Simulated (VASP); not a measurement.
TaF3:

```
Ta F
1.0
     3.90120    0.00000    0.00000
     0.00000    3.90120    0.00000
     0.00000    0.00000    7.80240
Ta F
2 6
Direct
  0.00000 0.00000 0.00000
  0.00000 0.00000 0.50000
  0.50000 0.00000 0.00000
  0.00000 0.50000 0.00000
  0.00000 0.00000 0.25000
  0.50000 0.00000 0.50000
  0.00000 0.50000 0.50000
  0.00000 0.00000 0.75000
```

Base run:

| Property | Result |
| --- | --- |
| Program | VASP 6.6.1 |
| Functional | PBE |
| Potentials or basis | VASP PAW PBE potentials, release 64 (Ta_pv, F) |
| Cutoff | 600 eV |
| k mesh | 5 × 5 × 3 |
| Occupations | gaussian, width 0.05 eV |
| Spin | collinear spin |
| Starting moments | [2.0, -2.0, 0.0, 0.0, 0.0, 0.0, 0.0, 0.0] μB |
| Hubbard terms | Ta d U = 8.0 eV |

Its results: pressure 46.5 GPa; net moment 0.00 μB per cell; site moments Ta +1.66, -1.66; F +0.02, +0.00, -0.02 (each value once) μB.

Task: The run is repeated on the same cell with these changes: moments at the start from [2.0, -2.0, 0.0, 0.0, 0.0, 0.0, 0.0, 0.0 to [0.0, -0.85, 0.01, 0.01, -0.03, -0.06, -. What comes out?

Result: Pressure 44.9 GPa; net moment 0.05 μB per cell; site moments Ta +1.65, -1.59; F +0.02, -0.01 (each value once) μB.

Caveats: the stress differs along the axes, from 44 to 51 GPa (at least some runs); the cell stands under pressure (at least some runs).

Run times: of two timed runs behind this (PBE+U single point; inputs of 8 atoms), the shorter needed 4.4 min of wall time and the longer 6.9 min, on one MPI rank of virtual AMD Turin. Launch command: `mpirun -np 1 vasp_std > vasp.out`. The hosts were shared with other jobs.
